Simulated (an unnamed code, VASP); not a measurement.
Hg: VASP beside the unnamed code

```
Hg
1.0
    -1.78346    1.78346    1.78346
     1.78346   -1.78346    1.78346
     1.78346    1.78346   -1.78346
Hg
1
Direct
  0.00000 0.00000 0.00000
```

Alike in both runs: task relaxation of cell and atoms; functional LDA; k mesh 16 × 16 × 16; occupations fermi-dirac, width 0.1 eV; no spin polarisation.

|  | VASP | unnamed code |
| --- | --- | --- |
| version | VASP 6.6.1 | unnamed code |
| potentials or method | VASP PAW LDA potentials, release 64 (Hg) | PAW with the unnamed code's default frozen-core files, scalar-relativistic |
| plane-wave cutoff (eV) | 600 | 420 |
| valence electrons in the cell | 12 | 20 |

|  | VASP | unnamed code | unnamed code less VASP |
| --- | --- | --- | --- |
| relaxed volume (Å³/atom) | 22.86 | 22.55 | -0.306 |
| relaxed length of the cell vector where the two differ most in proportion (Å) | 3.097 | 3.083 | -0.0139 |

LDA's correlation is that of Perdew and Zunger in VASP and of Perdew and Wang (1992) in the unnamed code. VASP's potentials hold 12 valence electrons a cell and the unnamed code's 20, so a difference there can come from the potentials and not from the codes.

Spin-orbit coupling is off throughout.

Cost of the runs:

|  | VASP | unnamed code |
| --- | --- | --- |
| wall time | not given | 6.8 s |
| run on | 1 core | 1 thread |
| processor | Intel Xeon 6975P-C (Granite Rapids) | Arm Neoverse V1 |
| launch command | `mpirun -np 1 vasp_std > vasp.out` | `dft run input.yaml --threads 1 --pin off --max-ram 3584MiB --backend cpu --events-out ev --progress --plain --runs-dir out` |

Each run was timed once on a host shared with other jobs, which can slow it. The unnamed code's time covers its whole relaxation, of 3 steps. The unnamed code was a development build. These times show the scale of the cost.
